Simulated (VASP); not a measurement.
# LaBi2BrO4 (P1) in VASP: single point with r2SCAN

Aim: the single point of LaBi2BrO4 with r2SCAN.

All numbers are computed with VASP 6.6.1; they aren't measurements. Logs are shortened: lines on timing, memory, paths and dates and some standing lists are left out, and cuts for length are marked.

## 1. The cell of the first run

The typed cell holds 8 atoms: a = 3.735 Å, b = 3.788 Å, c = 9.285 Å, α = 91.07°, β = 86.01°, γ = 90.61°.

## 2. Single point, r2SCAN

Input file POSCAR:

```
LaBi2BrO4
1.0
    3.7330257800     -0.0194987900      0.1331061500
   -0.0194987900      3.7878254800     -0.0355604800
    0.3146658800     -0.0840657800      9.2797036000
Br La O Bi
1 1 4 2
Direct
    0.9816530000      0.0112410000      0.4925280000
    0.0162910000      0.9844120000      0.9986410000
    0.5029420000      0.9786580000      0.8578190000
    0.0279150000      0.4999360000      0.8498220000
    0.4796400000      0.9908590000      0.1445290000
    0.0249750000      0.5249040000      0.1401160000
    0.5273640000      0.5048920000      0.7297470000
    0.4759020000      0.5023480000      0.2643320000
```

Input file INCAR.step1:

```
ALGO = Normal ; EDIFF = 1E-4
ENCUT = 520 ; GGA = PE
ISMEAR = -1 ; LASPH = True
LCHARG = False ; LREAL = False
LWAVE = True ; NBANDS = 46
NELM = 100 ; PREC = Accurate
SIGMA = 0.1
```

Input file INCAR.step2:

```
ALGO = Normal ; EDIFF = 1E-7
ENCUT = 520 ; ISIF = 2
ISMEAR = -1 ; ISTART = 1
LASPH = True ; LCHARG = False
LMIXTAU = True ; LREAL = False
LWAVE = False ; METAGGA = R2SCAN
NBANDS = 46 ; NELM = 100
PREC = Accurate ; SIGMA = 0.1
```

Input file KPOINTS:

```
Automatic mesh
0
Gamma
  5 5 2
  0.5 0.5 0.5
```

Potentials or basis: VASP PAW PBE potentials, release 64 (Br, La, O, Bi_d).

On the command line:

```console
$ cat potpaw_PBE.64/Br/POTCAR potpaw_PBE.64/La/POTCAR potpaw_PBE.64/O/POTCAR potpaw_PBE.64/Bi_d/POTCAR > POTCAR
$ cp INCAR.step1 INCAR
$ mpirun -np 1 vasp_std > vasp.out
$ cp INCAR.step2 INCAR
$ mpirun -np 1 vasp_std > vasp.out
```

OUTCAR:

```text
EDIFF = 1E-7
   ENCUT = 520
   ISIF = 2
   ISMEAR = -1
   ISTART = 1
   LASPH = True
   LREAL = False
   METAGGA = R2SCAN
   NELM = 100
   PREC = Accurate

 ion  position               nearest neighbor table
   1  0.982  0.011  0.493-   7 3.26   8 3.30   7 3.31   8 3.32
   2  0.016  0.984  0.999-   3 2.16   6 2.20   5 2.27   4 2.28   5 2.34   3 2.39   4 2.41   6 2.41
                             7 3.52   8 3.59   8 3.63   7 3.63   8 3.64   8 3.64   7 3.64   7 3.79
   3  0.503  0.979  0.858-   7 2.13   2 2.16   7 2.34   2 2.39
   4  0.028  0.500  0.850-   7 2.11   7 2.24   2 2.28   2 2.41
   5  0.480  0.991  0.145-   8 2.18   8 2.22   2 2.27   2 2.34
   6  0.025  0.525  0.140-   8 2.11   2 2.20   8 2.28   2 2.41
   7  0.527  0.505  0.730-   4 2.11   3 2.13   4 2.24   3 2.34   1 3.26   1 3.31   2 3.52   2 3.63
                             2 3.64   2 3.79
   8  0.476  0.502  0.264-   6 2.11   5 2.18   5 2.22   6 2.28   1 3.30   1 3.32   2 3.59   2 3.63
                             2 3.64   2 3.64

  LATTYP: Found a triclinic cell.
 ALAT       =     9.2854176306
 B/A-ratio  =     0.4022919709
 C/A-ratio  =     0.4079560807
 COS(alpha) =     0.0106982610
 COS(beta)  =     0.0186092301
 COS(gamma) =     0.0695247653

  Lattice vectors:

 A1 = (  -0.3146658800,   0.0840657800,  -9.2797036000)
 A2 = (  -3.7330257800,   0.0194987900,  -0.1331061500)
 A3 = (  -0.0194987900,   3.7878254800,  -0.0355604800)

Analysis of symmetry for initial positions (statically):
=====================================================================
 Subroutine PRICEL returns:
 Original cell was already a primitive cell.

 Routine SETGRP: Setting up the symmetry group for a
 triclinic supercell.

 Subroutine GETGRP returns: Found  1 space group operations
 (whereof  1 operations were pure point group operations)
 out of a pool of  2 trial point group operations.

The static configuration has the point symmetry C_1 .

Analysis of symmetry for dynamics (positions and initial velocities):
=====================================================================
 Subroutine PRICEL returns:
 Original cell was already a primitive cell.

 Routine SETGRP: Setting up the symmetry group for a
 triclinic supercell.

 Subroutine GETGRP returns: Found  1 space group operations
 (whereof  1 operations were pure point group operations)
 out of a pool of  2 trial point group operations.

The dynamic configuration has the point symmetry C_1 .

 Subroutine INISYM returns: Found  1 space group operations
 (whereof  1 operations are pure point group operations),
 and found     1 'primitive' translations

----------------------------------------------------------------------------------------

                                     Primitive cell

  volume of cell :     131.0426

  direct lattice vectors                    reciprocal lattice vectors
     3.733025780 -0.019498790  0.133106150     0.268209844  0.001295406 -0.009083004
    -0.019498790  3.787825480 -0.035560480     0.001295406  0.264032427  0.002347971
     0.314665880 -0.084065780  9.279703600    -0.003842182  0.000993210  0.107901345

  length of vectors
     3.735448959  3.788042584  9.285417631     0.268366726  0.264046044  0.107974298

  position of ions in fractional coordinates (direct lattice)
     0.981653000  0.011241000  0.492528000
     0.016291000  0.984412000  0.998641000
     0.502942000  0.978658000  0.857819000
     0.027915000  0.499936000  0.849822000
     0.479640000  0.990859000  0.144529000
     0.024975000  0.524904000  0.140116000
     0.527364000  0.504892000  0.729747000
     0.475902000  0.502348000  0.264332000

  ion indices of the primitive-cell ions
   primitive index   ion index
                 1           1
                 2           2
                 3           3
                 4           4
                 5           5
                 6           6
                 7           7
                 8           8

----------------------------------------------------------------------------------------

 KPOINTS: Automatic mesh

Automatic generation of k-mesh.
 Grid dimensions read from file:
 generate k-points for:    5    5    2

 Generating k-lattice:

  Cartesian coordinates                     Fractional coordinates (reciprocal lattice)
     0.053641969  0.000259081 -0.001816601     0.200000000 -0.000000000  0.000000000
     0.000259081  0.052806485  0.000469594    -0.000000000  0.200000000  0.000000000
    -0.001921091  0.000496605  0.053950672    -0.000000000 -0.000000000  0.500000000

  Length of vectors
     0.053673345  0.052809209  0.053987149

  Shift w.r.t. Gamma in fractional coordinates (k-lattice)
     0.500000000  0.500000000  0.500000000

 Subroutine IBZKPT returns following result:
 ===========================================

 Found     25 irreducible k-points:

 Following reciprocal coordinates:
            Coordinates               Weight
  0.100000  0.100000  0.250000      2.000000
  0.300000  0.100000  0.250000      2.000000
  0.500000  0.100000  0.250000      2.000000
 -0.300000  0.100000  0.250000      2.000000
 -0.100000  0.100000  0.250000      2.000000
  0.100000  0.300000  0.250000      2.000000
[... 16 lines left out ...]
  0.500000 -0.100000  0.250000      2.000000
 -0.300000 -0.100000  0.250000      2.000000
   k-points           NKPTS =     25   k-points in BZ     NKDIM =     25   number of bands    NBANDS=     46
   number of dos      NEDOS =    301   number of ions     NIONS =      8
   total plane-waves  NPLWV =  54880
   dimension x,y,z NGX =    28 NGY =   28 NGZ =   70
   dimension x,y,z NGXF=    56 NGYF=   56 NGZF=  140
   ions per type =               1   1   4   2
   NGX,Y,Z   is equivalent  to a cutoff of  12.46, 12.29, 12.53 a.u.
   NGXF,Y,Z  is equivalent  to a cutoff of  24.92, 24.58, 25.07 a.u.
 SYSTEM =  unknown system
   PREC   = accura    normal or accurate (medium, high low for compatibility)
   ISTART =      1    job   : 0-new  1-cont  2-samecut
   ICHARG =      0    charge: 1-file 2-atom 10-const
   ISPIN  =      1    spin polarized calculation?
   LNONCOLLINEAR =      F non collinear calculations
   LSORBIT =      F    spin-orbit coupling
   LASPH  =      T    aspherical Exc in radial PAW
   ENCUT  =  520.0 eV  38.22 Ry    6.18 a.u.   6.95  7.04 17.26*2*pi/ulx,y,z
   NELM   =    100;   NELMIN=  2; NELMDL=  0     # of ELM steps
   EDIFF  = 0.1E-06   stopping-criterion for ELM
   LREAL  =      F    real-space projection
   EDIFFG = 0.1E-05   stopping-criterion for IOM
   NSW    =      0    number of steps for IOM
   IBRION =     -1    ionic relax: 0-MD 1-quasi-New 2-CG
   NFREE  =      0    steps in history (QN), initial steepest desc. (CG)
   ISIF   =      2    stress and relaxation
   ISYM   =      2    0-nonsym 1-usesym 2-fastsym
   POTIM  = 0.5000    time-step for ionic-motion
   TEBEG  =    0.0;   TEEND  =   0.0 temperature during run
   PSTRESS=    0.0 pullay stress
   NELECT =      72.0000    total number of electrons
   NUPDOWN=      -1.0000    fix difference up-down
   EMIN   =  10.00;   EMAX   =-10.00  energy-range for DOS
   EFERMI =   0.00;   METHOD = LEGACY
   ISMEAR =    -1;   SIGMA  =   0.10  broadening in eV -4-tet -1-fermi 0-gaus
   EFERMI_NEDOS =   21; number of points for ismear=-14 and -15
   IALGO  =     38    algorithm
   IMIX   =      4    mixing-type and parameters
     AMIX     =   0.40;   BMIX     =  1.00
     AMIX_MAG =   1.60;   BMIX_MAG =  1.00
  volume/ion in A,a.u.               =      16.38       110.54
  Fermi-wavevector in a.u.,A,eV,Ry     =   1.340854  2.533847 24.461775  1.797890
  Thomas-Fermi vector in A             =   2.469134
   LORBIT       =      0    0 simple, 1 ext, 2 COOP (PROOUT), +10 PAW based schemes
   METAGGA = R2SCAN    functional components
   LHFCALC =     F    Hartree Fock is set to
   AEXX    =    0.0000 exact exchange contribution
   IVDW    =     0    specifies the selected vdW correction
   LEPSILON=     F    determine dielectric tensor
   LRPA    =     F    only Hartree local field effects (RPA)
 non-spin polarized calculation
  energy-cutoff  :      520.00
  volume of cell :      131.04
 maximum number of plane-waves:      3546
   NGX = 13   NGY = 15   NGZ = 35

 number of electron      71.9999993 magnetization

 Free energy of the ion-electron system (eV)
  ---------------------------------------------------
  ext. energy  EPLUGINS =         0.00000000
  ---------------------------------------------------
  free energy    TOTEN  =      -198.68376349 eV

  energy without entropy =     -198.68376330  energy(sigma->0) =     -198.68376340

 E-fermi :   7.5480     XC(G=0): -11.3464

 val. band max:        5.9115428599   @ k =   0.3000   0.1000   0.2500
 cond. band min:       9.0827736080   @ k =   0.1000  -0.1000   0.2500
 fundamental gap:      3.1712307480
 Fermi energy:         7.5480308949

 k-point     1 :       0.1000    0.1000    0.2500
  band No.  band energies     occupation
      1     -23.4199      2.00000
      2     -16.8910      2.00000
      3     -16.7866      2.00000
      4     -16.6473      2.00000
      5     -16.5953      2.00000
      6     -16.5491      2.00000
[... 38 lines left out ...]
     45      13.8963      0.00000
     46      13.9970      0.00000

 k-point     2 :       0.3000    0.1000    0.2500
  band No.  band energies     occupation
      1     -23.3036      2.00000
      2     -16.8524      2.00000
      3     -16.7563      2.00000
      4     -16.7043      2.00000
      5     -16.6135      2.00000
      6     -16.5935      2.00000
[... 38 lines left out ...]
     45      13.9036      0.00000
     46      13.9794      0.00000

 k-point     3 :       0.5000    0.1000    0.2500
  band No.  band energies     occupation
      1     -23.2284      2.00000
      2     -16.8356      2.00000
      3     -16.7525      2.00000
      4     -16.7304      2.00000
      5     -16.6545      2.00000
      6     -16.5869      2.00000
[... 1018 lines left out ...]
     45      13.7571      0.00000
     46      13.9147      0.00000

 k-point    24 :      -0.3000   -0.1000    0.2500
  band No.  band energies     occupation
      1     -23.3036      2.00000
      2     -16.8524      2.00000
      3     -16.7562      2.00000
      4     -16.7045      2.00000
      5     -16.6134      2.00000
      6     -16.5934      2.00000
[... 38 lines left out ...]
     45      13.9174      0.00000
     46      13.9573      0.00000

 [... further k-points ...]

------------------------ aborting loop because EDIFF is reached ----------------------------------------

  FORCE on cell =-STRESS in cart. coord.  units (eV):
  Direction    XX          YY          ZZ          XY          YZ          ZX
  --------------------------------------------------------------------------------------
  -------------------------------------------------------------------------------------
  Total       22.9797644     19.6468292     17.1228228      0.8186089      0.4088695     -2.7468835
  in kB      280.9595115    240.2097529    209.3502717     10.0086303      4.9989968    -33.5844633
  external PRESSURE =     243.5065120 kB  Pullay stress =       0.0000000 kB

 VOLUME and BASIS-vectors are now :
 -----------------------------------------------------------------------------
  energy-cutoff  :      520.00
  volume of cell :      131.04
      direct lattice vectors                 reciprocal lattice vectors
     3.733025780 -0.019498790  0.133106150     0.268209844  0.001295406 -0.009083004
    -0.019498790  3.787825480 -0.035560480     0.001295406  0.264032427  0.002347971
     0.314665880 -0.084065780  9.279703600    -0.003842182  0.000993210  0.107901345

 POSITION                                       TOTAL-FORCE (eV/Angst)
 -----------------------------------------------------------------------------------
      3.81930     -0.01797      4.70078         0.196560     -0.147907      0.041439
      0.35586      3.64451      9.23425        -1.996040      2.009042      0.022430
      2.12834      3.62507      7.99245         2.048812      0.926875     -2.903707
      0.36187      1.82169      7.87203        -1.247706     -0.994371     -1.765083
      1.81667      3.73170      1.36979         0.972608      0.832145      2.249016
      0.12709      1.97598      1.28489        -1.218122     -1.885817      2.076839
      2.18845      1.84081      6.82408         0.692385     -0.597781     -0.579854
      1.84994      1.87131      2.49840         0.551502     -0.142186      0.858919
 -----------------------------------------------------------------------------------
    total drift:                               -0.000721      0.002580     -0.000396

  FREE ENERGIE OF THE ION-ELECTRON SYSTEM (eV)
  ---------------------------------------------------
  free  energy   TOTEN  =      -198.6837634922 eV

  energy  without entropy=     -198.6837633020  energy(sigma->0) =     -198.68376340
```

Run time: 7.2 min. Hardware: 1 thread of AMD EPYC 9R45 (Zen 5), shared host; peak memory 0.33 GiB.

Results:

* Free energy: -198.6838 eV
* Pressure: 24.4 GPa
* Largest force: 3.673 eV/Å
* Band gap on the k mesh: 3.17 eV (least direct gap 3.33 eV)

Forces on the atoms (eV/Å):
```
Br   0.197 -0.148  0.041
La  -1.996  2.009  0.022
O    2.049  0.927 -2.904
O   -1.248 -0.994 -1.765
O    0.973  0.832  2.249
O   -1.218 -1.886  2.077
Bi   0.692 -0.598 -0.580
Bi   0.552 -0.142  0.859
```

Stress tensor (GPa, compression positive):
```
28.10  1.00 -3.36
 1.00 24.02  0.50
-3.36  0.50 20.94
```

Levels at points of the mesh, in eV from the valence-band top:
```tsv
k point	band 34	band 35	band 36	band 37	band 38	band 39
(0.10, 0.10, 0.25)	-0.69	-0.27	-0.14	3.19	4.26	5.69
```

Caveat: the cell stands under pressure; the PAW data sets were made with another functional, which shifts forces and pressure a little; spin-orbit coupling is left out, which moves the levels of the heavy elements; a shifted mesh leaves out Γ, where band edges can lie. A k mesh can miss the band edges.
